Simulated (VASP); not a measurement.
**Al3Cu: single point with LDA**

Al3Cu:

```
Al Cu
1.0
     2.82977   -0.01726   -0.00835
    -0.01726    2.81143   -0.03921
    -0.02257   -0.10603    7.47787
Al Cu
3 1
Cartesian
  2.7418 -0.0607 3.6982
  1.2751 1.3228 1.5504
  1.3475 1.2194 5.8319
  2.7894 2.6100 7.4228
```

```json
{
 "Program": "VASP 6.6.1",
 "Task": "single point",
 "Functional": "LDA",
 "Potentials or basis": "VASP PAW LDA potentials, release 64 (Al, Cu)",
 "Cutoff": "520 eV",
 "k mesh": "6 × 6 × 2",
 "Occupations": "fermi-dirac, width 0.1 eV",
 "Spin": "no spin polarisation"
}
```

* Pressure: -3.1 GPa
* Largest force: 0.549 eV/Å
* Band gap on the k mesh: zero (band 10 reaches 12.72 eV, above the bottom of band 11 at 5.92 eV)

Forces on the atoms (eV/Å):
```
Al  -0.029 -0.050  0.002
Al   0.335  0.075  0.428
Al   0.034  0.005 -0.264
Cu  -0.339 -0.030 -0.166
```

Stress tensor (GPa, compression positive):
```
-3.94  1.10  1.05
 1.10 -3.22  0.88
 1.05  0.88 -2.08
```

Levels at points of the mesh, in eV from the Fermi level:
```tsv
k point	band 6	band 7	band 8	band 9	band 10	band 11	band 12	band 13	band 14	band 15
(0.00, 0.00, 0.00)	-3.99	-3.96	-3.61	-1.41	0.76	5.96	6.23	6.33	7.76	8.45
(0.50, 0.00, 0.00)	-4.07	-4.07	-3.87	-3.83	-2.39	-2.26	2.84	3.99	4.07	5.29
(0.00, 0.50, 0.00)	-4.11	-3.96	-3.87	-3.80	-2.42	-2.10	2.80	4.03	4.20	5.43
(0.50, 0.50, 0.00)	-2.74	-2.56	-0.70	-0.45	-0.09	0.05	0.49	0.58	0.83	1.77
(0.00, 0.00, 0.50)	-3.99	-3.96	-3.61	-3.54	4.54	5.97	6.29	6.51	6.75	6.76
(0.50, 0.00, 0.50)	-4.50	-4.07	-3.87	-2.90	-1.01	-0.96	0.07	0.81	8.78	8.82
(0.00, 0.50, 0.50)	-4.47	-4.09	-3.88	-2.87	-1.23	-0.63	0.07	0.96	8.56	8.77
(0.50, 0.50, 0.50)	-2.22	-2.03	-1.66	-1.49	-0.70	-0.43	0.36	1.18	3.21	3.34
```

It took 82 s on 1 thread of AMD EPYC 7R13, on a shared host, peak memory 0.15 GiB.

Caveat: the k points lie up to 0.42 Å⁻¹ apart.
